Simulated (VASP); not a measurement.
# SnSe2 (R-3m) in VASP: further runs

The runs below take SnSe2 through single point, with PBE, r2SCAN.

All numbers are computed with VASP 6.6.1; they aren't measurements. Logs are shortened: lines on timing, memory, paths and dates and some standing lists are left out, and cuts for length are marked.

**1. The cell of the first run**

The structure is trigonal, space group R-3m (No. 166). Conventional cell: a = 3.825 Å, b = 3.825 Å, c = 19.005 Å, α = 90.00°, β = 90.00°, γ = 120.00°. Sn (site symmetry -3m) has 6 Se at 2.71 Å within 3.6 Å. Within 3.6 Å of Se (site symmetry 3m) lie 3 Sn at 2.71 Å.

**2. Single point, PBE**

INCAR reads:

```
PREC = Accurate ; ENCUT = 500
EDIFF = 1E-6 ; ISMEAR = 0
SIGMA = 0.01 ; LREAL = False
LASPH = True ; NELM = 120
ALGO = Normal ; ISIF = 2
LWAVE = False ; LCHARG = False
GGA = PE ; NBANDS = 20
GGA_COMPAT = False
```

KPOINTS reads:

```
regular mesh
0
Gamma
  4 4 4
```

POSCAR reads:

```
SnSe2
1.0
    1.9122916090      1.1040620752      6.3350940106
   -1.9122916090      1.1040620752      6.3350940106
    0.0000000000     -2.2081241505      6.3350940106
Sn Se
1 2
Direct
    0.0000000000      0.0000000000      0.0000000000
    0.2505568934      0.2505568934      0.2505568934
    0.7494431066      0.7494431066      0.7494431066
```

Potentials or basis: VASP PAW PBE potentials, release 64 (Sn_d, Se).

Started as:

```console
$ cat potpaw_PBE.64/Sn_d/POTCAR potpaw_PBE.64/Se/POTCAR > POTCAR
$ mpirun -np 1 vasp_std > vasp.out
```

OUTCAR:

```text
PREC = Accurate
   ENCUT = 500
   EDIFF = 1E-6
   ISMEAR = 0
   LREAL = False
   LASPH = True
   NELM = 120
   ISIF = 2
   GGA = PE

 ion  position               nearest neighbor table
   1  0.000  0.000  0.000-   3 2.71   3 2.71   2 2.71   2 2.71   3 2.71   2 2.71
   2  0.251  0.251  0.251-   1 2.71   1 2.71   1 2.71
   3  0.749  0.749  0.749-   1 2.71   1 2.71   1 2.71

  LATTYP: Found a trigonal (rhomboedric) cell.
 ALAT       =     6.7088917406
 COS(alpha) =     0.8375062480

  Lattice vectors:

 A1 = (   1.9122916090,   1.1040620752,   6.3350940106)
 A2 = (  -1.9122916090,   1.1040620752,   6.3350940106)
 A3 = (   0.0000000000,  -2.2081241505,   6.3350940106)

Analysis of symmetry for initial positions (statically):
=====================================================================
 Subroutine PRICEL returns:
 Original cell was already a primitive cell.

 Routine SETGRP: Setting up the symmetry group for a
 trigonal (rhombohedral) supercell.

 Subroutine GETGRP returns: Found 12 space group operations
 (whereof 12 operations were pure point group operations)
 out of a pool of 12 trial point group operations.

The static configuration has the point symmetry D_3d.

Analysis of symmetry for dynamics (positions and initial velocities):
=====================================================================
 Subroutine PRICEL returns:
 Original cell was already a primitive cell.

 Routine SETGRP: Setting up the symmetry group for a
 trigonal (rhombohedral) supercell.

 Subroutine GETGRP returns: Found 12 space group operations
 (whereof 12 operations were pure point group operations)
 out of a pool of 12 trial point group operations.

The dynamic configuration has the point symmetry D_3d.

 Subroutine INISYM returns: Found 12 space group operations
 (whereof 12 operations are pure point group operations),
 and found     1 'primitive' translations

----------------------------------------------------------------------------------------

                                     Primitive cell

  volume of cell :      80.2513

  direct lattice vectors                    reciprocal lattice vectors
     1.912291609  1.104062075  6.335094011     0.261466399  0.150957696  0.052616951
    -1.912291609  1.104062075  6.335094011    -0.261466399  0.150957696  0.052616951
     0.000000000 -2.208124151  6.335094011     0.000000000 -0.301915391  0.052616951

  length of vectors
     6.708891741  6.708891741  6.708891741     0.306466062  0.306466062  0.306466062

  position of ions in fractional coordinates (direct lattice)
     0.000000000  0.000000000  0.000000000
     0.250556893  0.250556893  0.250556893
     0.749443107  0.749443107  0.749443107

  ion indices of the primitive-cell ions
   primitive index   ion index
                 1           1
                 2           2
                 3           3

----------------------------------------------------------------------------------------

 KPOINTS: regular mesh

Automatic generation of k-mesh.
 Grid dimensions read from file:
 generate k-points for:    4    4    4

 Generating k-lattice:

  Cartesian coordinates                     Fractional coordinates (reciprocal lattice)
     0.065366600  0.037739424  0.013154238     0.250000000 -0.000000000  0.000000000
    -0.065366600  0.037739424  0.013154238    -0.000000000  0.250000000  0.000000000
     0.000000000 -0.075478848  0.013154238    -0.000000000 -0.000000000  0.250000000

  Length of vectors
     0.076616515  0.076616515  0.076616515

  Shift w.r.t. Gamma in fractional coordinates (k-lattice)
     0.000000000  0.000000000  0.000000000

 Subroutine IBZKPT returns following result:
 ===========================================

 Found     13 irreducible k-points:

 Following reciprocal coordinates:
            Coordinates               Weight
  0.000000  0.000000  0.000000      1.000000
  0.250000  0.000000  0.000000      6.000000
  0.500000  0.000000  0.000000      3.000000
  0.250000  0.250000  0.000000      6.000000
  0.500000  0.250000  0.000000     12.000000
 -0.250000  0.250000  0.000000      6.000000
  0.500000  0.500000  0.000000      3.000000
  0.250000  0.250000  0.250000      2.000000
  0.500000  0.250000  0.250000      6.000000
 -0.250000  0.250000  0.250000      6.000000
  0.500000  0.500000  0.250000      6.000000
 -0.250000  0.500000  0.250000      6.000000
  0.500000  0.500000  0.500000      1.000000
   k-points           NKPTS =     13   k-points in BZ     NKDIM =     13   number of bands    NBANDS=     20
   number of dos      NEDOS =    301   number of ions     NIONS =      3
   total plane-waves  NPLWV = 125000
   dimension x,y,z NGX =    50 NGY =   50 NGZ =   50
   dimension x,y,z NGXF=   100 NGYF=  100 NGZF=  100
   ions per type =               1   2
   NGX,Y,Z   is equivalent  to a cutoff of  12.39, 12.39, 12.39 a.u.
   NGXF,Y,Z  is equivalent  to a cutoff of  24.78, 24.78, 24.78 a.u.
 SYSTEM =  unknown system
   PREC   = accura    normal or accurate (medium, high low for compatibility)
   ISTART =      0    job   : 0-new  1-cont  2-samecut
   ICHARG =      2    charge: 1-file 2-atom 10-const
   ISPIN  =      1    spin polarized calculation?
   LNONCOLLINEAR =      F non collinear calculations
   LSORBIT =      F    spin-orbit coupling
   LASPH  =      T    aspherical Exc in radial PAW
   ENCUT  =  500.0 eV  36.75 Ry    6.06 a.u.  12.23 12.23 12.23*2*pi/ulx,y,z
   NELM   =    120;   NELMIN=  2; NELMDL= -5     # of ELM steps
   EDIFF  = 0.1E-05   stopping-criterion for ELM
   LREAL  =      F    real-space projection
   EDIFFG = 0.1E-04   stopping-criterion for IOM
   NSW    =      0    number of steps for IOM
   IBRION =     -1    ionic relax: 0-MD 1-quasi-New 2-CG
   NFREE  =      0    steps in history (QN), initial steepest desc. (CG)
   ISIF   =      2    stress and relaxation
   ISYM   =      2    0-nonsym 1-usesym 2-fastsym
   POTIM  = 0.5000    time-step for ionic-motion
   TEBEG  =    0.0;   TEEND  =   0.0 temperature during run
   PSTRESS=    0.0 pullay stress
   NELECT =      26.0000    total number of electrons
   NUPDOWN=      -1.0000    fix difference up-down
   EMIN   =  10.00;   EMAX   =-10.00  energy-range for DOS
   EFERMI =   0.00;   METHOD = LEGACY
   ISMEAR =     0;   SIGMA  =   0.01  broadening in eV -4-tet -1-fermi 0-gaus
   EFERMI_NEDOS =   21; number of points for ismear=-14 and -15
   IALGO  =     38    algorithm
   IMIX   =      4    mixing-type and parameters
     AMIX     =   0.40;   BMIX     =  1.00
     AMIX_MAG =   1.60;   BMIX_MAG =  1.00
  volume/ion in A,a.u.               =      26.75       180.52
  Fermi-wavevector in a.u.,A,eV,Ry     =   1.124386  2.124781 17.201072  1.264243
  Thomas-Fermi vector in A             =   2.261057
   LORBIT       =      0    0 simple, 1 ext, 2 COOP (PROOUT), +10 PAW based schemes
   GGA     = PE    functional components
   LHFCALC =     F    Hartree Fock is set to
   AEXX    =    0.0000 exact exchange contribution
   IVDW    =     0    specifies the selected vdW correction
   LEPSILON=     F    determine dielectric tensor
   LRPA    =     F    only Hartree local field effects (RPA)
 non-spin polarized calculation
 Gauss-broadening in eV      SIGMA  =   0.01
  energy-cutoff  :      500.00
  volume of cell :       80.25
 maximum number of plane-waves:      2057
 NGX is ok and might be reduce to    50

 number of electron      26.0000004 magnetization

 Free energy of the ion-electron system (eV)
  ---------------------------------------------------
  ext. energy  EPLUGINS =         0.00000000
  ---------------------------------------------------
  free energy    TOTEN  =       -11.70380997 eV

  energy without entropy =      -11.70380997  energy(sigma->0) =      -11.70380997

 E-fermi :   3.7884     XC(G=0):  -9.2559

 val. band max:        3.6985913847   @ k =   0.5000   0.5000   0.2500
 cond. band min:       4.1042756419   @ k =   0.5000   0.5000   0.0000
 fundamental gap:      0.4056842572
 Fermi energy:         3.7884459033

 k-point     1 :       0.0000    0.0000    0.0000
  band No.  band energies     occupation
      1     -17.4713      2.00000
      2     -17.4713      2.00000
      3     -17.4418      2.00000
      4     -17.4272      2.00000
      5     -17.4272      2.00000
      6      -9.9600      2.00000
[... 12 lines left out ...]
     19      12.3133      0.00000
     20      12.3133      0.00000

 k-point     2 :       0.2500    0.0000    0.0000
  band No.  band energies     occupation
      1     -17.4964      2.00000
      2     -17.4575      2.00000
      3     -17.4399      2.00000
      4     -17.4241      2.00000
      5     -17.4202      2.00000
      6      -9.3705      2.00000
[... 12 lines left out ...]
     19      12.2311      0.00000
     20      13.3666      0.00000

 k-point     3 :       0.5000    0.0000    0.0000
  band No.  band energies     occupation
      1     -17.5243      2.00000
      2     -17.4537      2.00000
      3     -17.4489      2.00000
      4     -17.4071      2.00000
      5     -17.4030      2.00000
      6      -8.3062      2.00000
[... 12 lines left out ...]
     19      12.7346      0.00000
     20      13.7427      0.00000

 k-point     4 :       0.2500    0.2500    0.0000
  band No.  band energies     occupation
      1     -17.4964      2.00000
      2     -17.4575      2.00000
      3     -17.4399      2.00000
      4     -17.4241      2.00000
      5     -17.4202      2.00000
      6      -9.3534      2.00000
[... 12 lines left out ...]
     19      12.5576      0.00000
     20      13.3381      0.00000

 k-point     5 :       0.5000    0.2500    0.0000
  band No.  band energies     occupation
      1     -17.5040      2.00000
      2     -17.4702      2.00000
      3     -17.4346      2.00000
      4     -17.4230      2.00000
      5     -17.4058      2.00000
      6      -8.4306      2.00000
[... 12 lines left out ...]
     19      11.4823      0.00000
     20      13.1038      0.00000

 k-point     6 :      -0.2500    0.2500    0.0000
  band No.  band energies     occupation
      1     -17.5040      2.00000
      2     -17.4703      2.00000
      3     -17.4346      2.00000
      4     -17.4230      2.00000
      5     -17.4058      2.00000
      6      -8.4726      2.00000
[... 12 lines left out ...]
     19      11.7861      0.00000
     20      12.1967      0.00000

 k-point     7 :       0.5000    0.5000    0.0000
  band No.  band energies     occupation
      1     -17.5243      2.00000
      2     -17.4537      2.00000
      3     -17.4489      2.00000
      4     -17.4070      2.00000
      5     -17.4030      2.00000
      6      -8.3775      2.00000
[... 12 lines left out ...]
     19      13.2123      0.00000
     20      15.9556      0.00000

 k-point     8 :       0.2500    0.2500    0.2500
  band No.  band energies     occupation
      1     -17.4713      2.00000
      2     -17.4713      2.00000
      3     -17.4417      2.00000
      4     -17.4272      2.00000
      5     -17.4272      2.00000
      6      -9.8927      2.00000
[... 12 lines left out ...]
     19      12.4799      0.00000
     20      12.4864      0.00000

 k-point     9 :       0.5000    0.2500    0.2500
  band No.  band energies     occupation
      1     -17.4964      2.00000
      2     -17.4575      2.00000
      3     -17.4399      2.00000
      4     -17.4240      2.00000
      5     -17.4202      2.00000
      6      -9.2778      2.00000
[... 12 lines left out ...]
     19      11.8186      0.00000
     20      12.4366      0.00000

 k-point    10 :      -0.2500    0.2500    0.2500
  band No.  band energies     occupation
      1     -17.5243      2.00000
      2     -17.4537      2.00000
      3     -17.4489      2.00000
      4     -17.4071      2.00000
      5     -17.4030      2.00000
      6      -8.3462      2.00000
[... 12 lines left out ...]
     19      13.6118      0.00000
     20      14.8411      0.00000

 k-point    11 :       0.5000    0.5000    0.2500
  band No.  band energies     occupation
      1     -17.4964      2.00000
      2     -17.4575      2.00000
      3     -17.4399      2.00000
      4     -17.4240      2.00000
      5     -17.4202      2.00000
      6      -9.2560      2.00000
[... 12 lines left out ...]
     19      12.0722      0.00000
     20      12.5515      0.00000

 k-point    12 :      -0.2500    0.5000    0.2500
  band No.  band energies     occupation
      1     -17.5040      2.00000
      2     -17.4702      2.00000
      3     -17.4346      2.00000
      4     -17.4230      2.00000
      5     -17.4057      2.00000
      6      -8.3803      2.00000
[... 12 lines left out ...]
     19      11.2930      0.00000
     20      14.0732      0.00000

 k-point    13 :       0.5000    0.5000    0.5000
  band No.  band energies     occupation
      1     -17.4713      2.00000
      2     -17.4713      2.00000
      3     -17.4417      2.00000
      4     -17.4272      2.00000
      5     -17.4272      2.00000
      6      -9.8128      2.00000
[... 12 lines left out ...]
     19      12.6309      0.00000
     20      12.7076      0.00000

------------------------ aborting loop because EDIFF is reached ----------------------------------------

  FORCE on cell =-STRESS in cart. coord.  units (eV):
  Direction    XX          YY          ZZ          XY          YZ          ZX
  --------------------------------------------------------------------------------------
  -------------------------------------------------------------------------------------
  Total        1.8241217      1.8241217      1.3607234      0.0000000     -0.0000000      0.0000000
  in kB       36.4176958     36.4176958     27.1661756      0.0000000     -0.0000000      0.0000000
  external PRESSURE =      33.3338558 kB  Pullay stress =       0.0000000 kB

 VOLUME and BASIS-vectors are now :
 -----------------------------------------------------------------------------
  energy-cutoff  :      500.00
  volume of cell :       80.25
      direct lattice vectors                 reciprocal lattice vectors
     1.912291609  1.104062075  6.335094011     0.261466399  0.150957696  0.052616951
    -1.912291609  1.104062075  6.335094011    -0.261466399  0.150957696  0.052616951
     0.000000000 -2.208124151  6.335094011     0.000000000 -0.301915391  0.052616951

 POSITION                                       TOTAL-FORCE (eV/Angst)
 -----------------------------------------------------------------------------------
      0.00000      0.00000      0.00000        -0.000000      0.000000     -0.000000
      0.00000     -0.00000      4.76190         0.000000      0.000000     -0.211602
      0.00000     -0.00000     14.24338         0.000000     -0.000000      0.211602
 -----------------------------------------------------------------------------------
    total drift:                                0.000000      0.000000      0.000000

  FREE ENERGIE OF THE ION-ELECTRON SYSTEM (eV)
  ---------------------------------------------------
  free  energy   TOTEN  =       -11.7038099746 eV

  energy  without entropy=      -11.7038099746  energy(sigma->0) =      -11.70380997
```

Run time: 33 s. Hardware: 1 thread of Intel Xeon 8481C, shared host; peak memory 0.33 GiB.

Results:

```
Free energy            : -11.7038 eV
Pressure               : 3.3 GPa
Largest force          : 0.212 eV/Å
Band gap on the k mesh : 0.41 eV (least direct gap 0.54 eV)
```

Forces on the atoms (eV/Å):
```
Sn   0.000  0.000  0.000
Se   0.000  0.000 -0.212
Se   0.000  0.000  0.212
```

Stress tensor (GPa, compression positive):
```
3.64 0.00 0.00
0.00 3.64 0.00
0.00 0.00 2.72
```

Caveat: the k points lie up to 0.48 Å⁻¹ apart; semilocal functionals underestimate gaps, and a narrow one can read as zero; spin-orbit coupling is left out, which moves the levels of the heavy elements. A k mesh can miss the band edges.

**3. Single point, r2SCAN**

POSCAR is that of step 2.

INCAR.step1 reads:

```
  ALGO = Normal
  EDIFF = 1E-5
  ENCUT = 550
  GGA = PE
  GGA_COMPAT = False
  ISMEAR = 1
  LASPH = True
  LCHARG = False
  LREAL = False
  LWAVE = True
  NBANDS = 20
  NELM = 120
  PREC = Accurate
  SIGMA = 0.05
```

INCAR.step2 reads:

```
  ALGO = Normal
  EDIFF = 1E-6
  ENCUT = 550
  GGA_COMPAT = False
  ISIF = 2
  ISMEAR = 1
  ISTART = 1
  LASPH = True
  LCHARG = False
  LMIXTAU = True
  LREAL = False
  LWAVE = False
  METAGGA = R2SCAN
  NBANDS = 20
  NELM = 120
  PREC = Accurate
  SIGMA = 0.05
```

KPOINTS reads:

```
k-points
0
Gamma
  6 6 6
```

Potentials or basis: VASP PAW PBE potentials, release 64 (Sn_d, Se).

Started as:

```console
$ cat potpaw_PBE.64/Sn_d/POTCAR potpaw_PBE.64/Se/POTCAR > POTCAR
$ cp INCAR.step1 INCAR
$ mpirun -np 1 vasp_std > vasp.out
$ cp INCAR.step2 INCAR
$ mpirun -np 1 vasp_std > vasp.out
```

Run time: 14 min. Hardware: 1 thread of Intel Xeon (Emerald Rapids), shared host; peak memory 0.45 GiB.

The run converged. Its results:

```yaml
Free_energy: -54.6082 eV
Pressure: 1.0 GPa
Largest_force: 0.021 eV/Å
Band_gap_on_the_k_mesh: 0.58 eV (least direct gap 0.82 eV)
```

Forces on the atoms (eV/Å):
```
Sn   0.000  0.000  0.000
Se   0.000  0.000  0.021
Se   0.000  0.000 -0.021
```

Stress tensor (GPa, compression positive):
```
1.05 0.00 0.00
0.00 1.05 0.00
0.00 0.00 0.87
```

Levels at points of the mesh, in eV from the valence-band top:
```tsv
k point	band 11	band 12	band 13	band 14	band 15	band 16
(0.00, 0.00, 0.00)	-0.30	-0.30	-0.24	1.43	3.52	4.88
(0.50, 0.00, 0.00)	-2.39	-1.43	-0.64	1.40	4.38	6.57
(0.50, 0.50, 0.00)	-2.25	-0.31	-0.24	0.58	4.24	5.55
(0.50, 0.50, 0.50)	-0.71	-0.17	-0.17	2.78	3.56	4.96
```

Caveat: semilocal functionals underestimate gaps, and a narrow one can read as zero; the PAW data sets were made with another functional, which shifts forces and pressure a little; spin-orbit coupling is left out, which moves the levels of the heavy elements.
